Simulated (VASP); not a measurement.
**HfN: single point with PBE**

Crystal: HfN.

```
Hf N
1.0
     0.00000    2.45773    2.45773
     2.82639    0.00000    2.45773
     2.82639    2.45773    0.00000
Hf N
1 1
Direct
  0.00000 0.00000 0.00000
  0.75000 0.75000 0.75000
```

This cell differs from its parent crystal: strain +0.1500 x Voigt [1, 0, 0, 0, 0, 0].

- Program: VASP 6.6.1
- Task: single point
- Functional: PBE
- Potentials or basis: VASP PAW PBE potentials, release 64 (Hf_pv, N)
- Cutoff: 520 eV
- k mesh: 22 × 22 × 22
- Occupations: gaussian, width 0.15 eV
- Spin: no spin polarisation

The pressure is -21.3 GPa. The band gap on the k mesh is zero (an odd number of electrons rules out a gap without spin polarisation).

Stress tensor (GPa, compression positive):
```
-35.40   0.00   0.00
  0.00 -14.23   0.00
  0.00   0.00 -14.23
```

Levels at points of the mesh, in eV from the Fermi level:
| k point | band 6 | band 7 | band 8 | band 9 | band 10 | band 11 |
| --- | --- | --- | --- | --- | --- | --- |
| (0.00, 0.00, 0.00) | -4.53 | -4.53 | -1.20 | 1.31 | 2.58 | 4.27 |
| (0.50, 0.00, 0.00) | -4.61 | -3.89 | 1.07 | 2.17 | 2.57 | 3.33 |
| (0.50, 0.50, 0.00) | -3.75 | -3.33 | -0.73 | 1.30 | 3.72 | 3.83 |
| (0.00, 0.50, 0.50) | -3.05 | -3.05 | -1.45 | 1.52 | 3.41 | 3.76 |

Wall time 9.7 min on 1 thread of Oxide Virtual Turin-like Processor, with other jobs on the host, peak memory 0.47 GiB.

Caveat: the cell differs from its parent crystal (strain +0.1500 x Voigt [1, 0, 0, 0, 0, 0]); the stress differs along the axes, from -35 to -14 GPa; spin-orbit coupling is left out, which moves the levels of the heavy elements; an odd number of electrons without spin polarisation forces a metal; a magnetic or distorted state may lie lower.
